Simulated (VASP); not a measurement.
The system is AlN, a slab with vacuum.

```
CELL_PARAMETERS angstrom
3.05144 0.00000 0.00000
-1.52572 2.64262 0.00000
0.00000 0.00000 15.00000
ATOMIC_POSITIONS crystal
Al 0.33333 0.66667 0.50000
N 0.66667 0.33333 0.50000
```

Base run:

```yaml
Program: VASP 6.6.1
Functional: r2SCAN
Potentials_or_basis: VASP PAW PBE potentials, release 64 (Al, N)
Cutoff: 580 eV
k_mesh: 6 × 6 × 1
Occupations: fermi-dirac, width 0.05 eV
Spin: no spin polarisation
```

Its results: band gap on the k mesh 3.61 eV (least direct gap 4.24 eV).

**Question.** The run is repeated on the same cell with these changes: functional from r2SCAN to HSE06; cutoff from 580 eV to 520 eV. What comes out?

**Answer.** Band gap on the k mesh 4.20 eV (least direct gap 4.94 eV).

A k mesh can miss the band edges.

Time and hardware: of two timed runs behind this (inputs of 2 atoms), the shorter needed 98 s of wall time and the longer 4 min, on one MPI rank of Intel Xeon 8259CL. The hosts were shared, so the times are rough.
